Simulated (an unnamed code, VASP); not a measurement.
ZrO2 in VASP and in the unnamed code

```
Zr O
1.0
     4.86765    0.00000    0.00000
     0.00000    4.86765    0.00000
     0.00000    0.00000    3.15932
Zr O
2 4
Direct
  0.00000 0.00000 0.00000
  0.50000 0.50000 0.50000
  0.69424 0.30576 0.00000
  0.19424 0.19424 0.50000
  0.80576 0.80576 0.50000
  0.30576 0.69424 0.00000
```

Change from the starting cell: strain -0.0300 x Voigt [0, 0, 1, 0, 0, 0], atoms carried along.

Alike in both runs: task single point; functional r2SCAN; k mesh 6 × 6 × 8; occupations gaussian, width 0.05 eV; no spin polarisation.

```csv
,VASP,unnamed code
version,VASP 6.6.1,unnamed code
potentials or method,"VASP PAW PBE potentials, release 64 (Zr_sv, O)","scalar-relativistic, plane waves, PAW"
plane-wave cutoff (eV),660,500
valence electrons in the cell,48,48
```

```csv
,VASP,unnamed code,unnamed code less VASP
gap on the k mesh at the Fermi level (eV),4.24,4.26,+0.017
least direct gap on the mesh (eV),4.28,4.30,+0.017
pressure (GPa),9.0,8.8,-0.14
"traceless stress, the component that is largest in VASP (GPa)",7.79,7.57,-0.218
rms of the force components (eV/Å),0.145,0.134,-0.0117
```

VASP's potentials were made for PBE, not for r2SCAN. Atom by atom the forces differ by 0.012 eV/Å (rms over components).

How long it took:

- unnamed code: 28 s of wall time on 1 thread of an Intel Xeon at 2.5 GHz (Skylake/Cascade Lake), started by `dft run input.yaml --threads 1 --pin off --max-ram 2560MiB --backend cpu --events-out ev --progress --plain --runs-dir out`.

Each run was timed once on a shared host, so it is rough. A time includes anything else that the run computed. The unnamed code was a development build.
